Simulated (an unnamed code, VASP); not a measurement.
# B5W3: VASP beside the unnamed code

```
B W
1.0
    -2.72479    2.72479    2.72479
     2.72479   -2.72479    2.72479
     2.72479    2.72479   -2.72479
B W
5 3
Direct
  0.00000 0.00000 0.00000
  0.00000 0.00000 0.50000
  0.00000 0.50000 0.00000
  0.50000 0.00000 0.00000
  0.50000 0.50000 0.50000
  0.00000 0.50000 0.50000
  0.50000 0.50000 0.00000
  0.50000 0.00000 0.50000
```

Change from the starting cell: species swapped into the Fe5Co3 type (Im-3m, No. 229).

Alike in both runs: functional PBE; k mesh 10 × 10 × 10; occupations gaussian, width 0.1 eV; no spin polarisation.

The unnamed code relaxed the structure, and its values are those at the end. VASP's run is a single point on that final structure, the one shown.

|  | VASP | unnamed code |
| --- | --- | --- |
| version | VASP 6.6.1 | unnamed code |
| potentials or method | VASP PAW PBE potentials, release 64 (B, W_sv) | scalar-relativistic, plane waves, PAW |
| plane-wave cutoff (eV) | 520 | 420 |
| valence electrons in the cell | 57 | 57 |

The unnamed code gave:

| Property | Result |
| --- | --- |
| gap on the k mesh at the Fermi level (eV) | none |
| pressure (GPa) | 0.0 |

Problem. Which values does VASP return?

Solution. gap on the k mesh at the Fermi level (eV): none; pressure (GPa): 0.6.

A gap of «none» marks a metal or a gap that the smearing closes.

Neither program's run includes spin-orbit coupling.

How long it took:

|  | VASP | unnamed code |
| --- | --- | --- |
| wall time | not given | 25 s |
| run on | 1 core | 1 thread |
| processor | Intel Xeon 8259CL | Intel Xeon 6975P-C (Granite Rapids) |
| launch command | `mpirun -np 1 vasp_std > vasp.out` | `dft run input.yaml --threads 1 --pin off --max-ram 2048MiB --backend cpu --events-out ev --progress --plain --runs-dir out` |

Each time is that of a single run on a host shared with other jobs, which can slow it. The unnamed code's time covers its whole relaxation, of 4 steps. The unnamed code was a development build. These times show the scale of the cost.
